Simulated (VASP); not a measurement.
Wanted: the native input for a VASP 6.6.1 run.

```
Task                   : single point
Functional             : PBE
Potentials or basis    : VASP PAW PBE potentials, release 64 (Lu, Br)
Cutoff                 : 600 eV
k mesh                 : 3 × 3 × 1
Occupations            : fermi-dirac, width 0.05 eV
Spin                   : no spin polarisation
Dipole correction      : no
Further INCAR settings : ALGO = Normal; EDIFF = 1e-06; NBANDS = 40
```

The structure of LuBr lies in POSCAR:

```
LuBr
1.0
    3.6068700000      0.0000000000      0.0000000000
   -1.8034400000      3.1236400000      0.0000000000
    0.0000000000      0.0000000000      9.8717500000
Lu Br
2 2
Direct
    0.3333333333      0.6666666667      0.3309900000
    0.6666666667      0.3333333333      0.8309900000
    0.3333333333      0.6666666667      0.0440100000
    0.6666666667      0.3333333333      0.5440100000
```

The input as run:

INCAR

```
  PREC = Accurate
  ENCUT = 600
  EDIFF = 1E-6
  ISMEAR = -1
  SIGMA = 0.05
  LREAL = False
  LASPH = True
  NELM = 120
  ALGO = Normal
  ISIF = 2
  LWAVE = False
  LCHARG = True
  GGA = PE
  LELF = True
  LVHAR = True
  NBANDS = 40
  GGA_COMPAT = False
```

KPOINTS

```
Automatic mesh
0
Gamma
  3 3 1
```

Potentials or basis: VASP PAW PBE potentials, release 64 (Lu, Br).

The run is started by

```sh
$ cat potpaw_PBE.64/Lu/POTCAR potpaw_PBE.64/Br/POTCAR > POTCAR
$ mpirun -np 1 vasp_std > vasp.out
```

It gave:

| Property | Result |
| --- | --- |
| Pressure | 1.1 GPa |
| Largest force | 0.102 eV/Å |
| Band gap on the k mesh | zero (bands 32 and 33 overlap by 0.20 eV) |

Caveat: the k points lie up to 0.67 Å⁻¹ apart; spin-orbit coupling is left out, which moves the levels of the heavy elements.

It took 26 s on 1 thread of Intel Xeon 8481C, on a shared host, peak memory 0.24 GiB.
